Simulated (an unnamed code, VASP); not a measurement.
# One calculation of SbP3, two programs

```
CELL_PARAMETERS angstrom
4.90276 0.00000 0.00000
-2.45138 4.24592 0.00000
0.00000 0.00000 4.72552
ATOMIC_POSITIONS crystal
Sb 0.33333 0.66667 0.25000
P 0.25000 0.36766 0.61345
P 0.11766 0.75000 0.61345
P 0.63234 0.88234 0.61345
```

Alike in both runs: task relaxation of cell and atoms; functional PBE; k mesh 6 × 6 × 4; occupations gaussian, width 0.1 eV; no spin polarisation.

|  | VASP | unnamed code |
| --- | --- | --- |
| version | VASP 6.6.1 | unnamed code |
| potentials or method | VASP PAW PBE potentials, release 64 (Sb, P), cutoff 600 eV | scalar-relativistic, plane waves, PAW |
| valence electrons in the cell | 20 | 30 |

The unnamed code gave:

* gap on the k mesh at the Fermi level, each at its own relaxed structure (eV): 2.36
* relaxed volume (Å³/atom): 42.79
* relaxed length of the cell vector where the two differ most in proportion (Å): 5.866

**Question.** Which values does VASP return?

**Answer.** gap on the k mesh at the Fermi level, each at its own relaxed structure (eV): 2.47; relaxed volume (Å³/atom): 45.66; relaxed length of the cell vector where the two differ most in proportion (Å): 6.040.

One of these differences is far larger than is usual between the two programs; its cause wasn't traced. VASP's potentials hold 20 valence electrons a cell and the unnamed code's 30, so a difference there can come from the potentials and not from the codes.

Neither program's run includes spin-orbit coupling. Noted on VASP's run: the volume moved by over 15 %.

Run times:

|  | VASP | unnamed code |
| --- | --- | --- |
| wall time | not given | 91 s |
| run on | 1 core | 1 thread |
| processor | virtual AMD Turin | Intel Xeon Platinum 8375C (Ice Lake) |
| launch command | `mpirun -np 1 vasp_std > vasp.out` | `dft run input.yaml --threads 1 --pin off --max-ram 2560MiB --backend cpu --events-out ev --progress --plain --runs-dir out` |

Each run was timed once on a shared host, so it is rough. The unnamed code's time covers its whole relaxation, of 13 steps. The unnamed code was a development build.
